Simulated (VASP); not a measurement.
Here is a VASP 6.6.1 calculation.

Contents of INCAR:

```
  ALGO = Normal
  EDIFF = 1E-6
  ENCUT = 520
  GGA = PS
  ISIF = 2
  ISMEAR = 0
  LASPH = True
  LCHARG = True
  LELF = True
  LREAL = False
  LVHAR = True
  LWAVE = False
  NBANDS = 21
  NELM = 60
  PREC = Accurate
  SIGMA = 0.05
```

The input KPOINTS:

```
k-points
0
Gamma
  12 12 8
```

Contents of POSCAR:

```
CdH2O2
1.0
    3.4055930286      0.0000000000      0.0000000000
   -1.7027965143      2.9493300777      0.0000000000
    0.0000000000      0.0000000000      4.9475691167
Cd H O
1 2 2
Direct
    0.0000000000      0.0000000000      0.0000000000
    0.6666666667      0.3333333333      0.5509607200
    0.3333333333      0.6666666667      0.4490392800
    0.6666666667      0.3333333333      0.7593720000
    0.3333333333      0.6666666667      0.2406280000
```

Potentials or basis: VASP PAW PBE potentials, release 64 (Cd, H, O).

Launch:

```console
$ cat potpaw_PBE.64/Cd/POTCAR potpaw_PBE.64/H/POTCAR potpaw_PBE.64/O/POTCAR > POTCAR
$ mpirun -np 1 vasp_std > vasp.out
```

**Question.** Predict the pressure.

**Answer.** -3.6 GPa.

**Question.** What does it give for the band gap on the k mesh?

**Answer.** 1.46 eV (least direct gap 1.67 eV).

**Question.** Estimate the largest force.

**Answer.** 1.915 eV/Å.

Forces in eV/Å, atoms in the order of the input:
```
Cd   0.000  0.000  0.000
H    0.000  0.000  1.915
H    0.000  0.000 -1.915
O    0.000  0.000 -1.779
O    0.000  0.000  1.779
```

Caveat: the stress differs along the axes, from -17 to 3 GPa; the PAW data sets were made with another functional, which shifts forces and pressure a little. A k mesh can miss the band edges.

The PBEsol single point behind this (5 atoms in its input) took 66 s on one MPI rank of Intel Xeon 6975P-C (Granite Rapids). The host was shared with other jobs, which can slow a run.
